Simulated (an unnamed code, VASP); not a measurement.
One calculation of SnPb2Se3, two programs

```
Sn Pb Se
1.0
     2.16192   -6.14776    0.00000
     2.16192    6.14776    0.00000
     0.00000    0.00000   13.26491
Sn Pb Se
2 4 6
Direct
  0.13285 0.86715 0.75000
  0.86715 0.13285 0.25000
  0.13213 0.86787 0.08278
  0.13213 0.86787 0.41722
  0.86787 0.13213 0.91722
  0.86787 0.13213 0.58278
  0.36376 0.63624 0.08720
  0.36376 0.63624 0.41280
  0.35436 0.64564 0.75000
  0.63624 0.36376 0.91280
  0.64564 0.35436 0.25000
  0.63624 0.36376 0.58720
```

Alike in both runs: task single point; functional PBE; k mesh 8 × 8 × 2; no spin polarisation.

|  | VASP | unnamed code |
| --- | --- | --- |
| version | VASP 6.6.1 | unnamed code |
| potentials or method | VASP PAW PBE potentials, release 64 (Sn_d, Pb_d, Se) | scalar-relativistic, plane waves |
| plane-wave cutoff (eV) | 500 | 640 |
| occupations | tetrahedron | tetrahedron-uncorrected |
| valence electrons in the cell | 120 | 228 |

The unnamed code gave:

* gap on the k mesh at the Fermi level (eV): 0.84
* pressure (GPa): 0.0
* rms of the force components (eV/Å): 0.002

Q: What did VASP give for the same quantities?

A: gap on the k mesh at the Fermi level (eV): 0.83; pressure (GPa): 0.0; rms of the force components (eV/Å): 0.005.

Atom by atom the forces differ by 0.005 eV/Å (rms over components). VASP's potentials hold 120 valence electrons a cell and the unnamed code's 228, so a difference there can come from the potentials and not from the codes. The unnamed code's warnings: band table not solved further.

Spin-orbit coupling is off throughout.

Time and hardware:

|  | VASP | unnamed code |
| --- | --- | --- |
| wall time | not given | 176 s |
| run on | 4 cores (one MPI rank each) | 1 thread |
| processor | Intel Xeon Platinum 8488C (Sapphire Rapids) | Intel Xeon Platinum 8375C (Ice Lake) |
| launch command | `mpirun -np 4 vasp_std > vasp.out` | `dft run input.yaml --threads 1 --pin off --max-ram 2560MiB --backend cpu --events-out ev --progress --plain --runs-dir out` |

Each run was timed once on a shared host, so it is rough. A time includes anything else that the run computed. The unnamed code was a development build. These times show the scale of the cost.
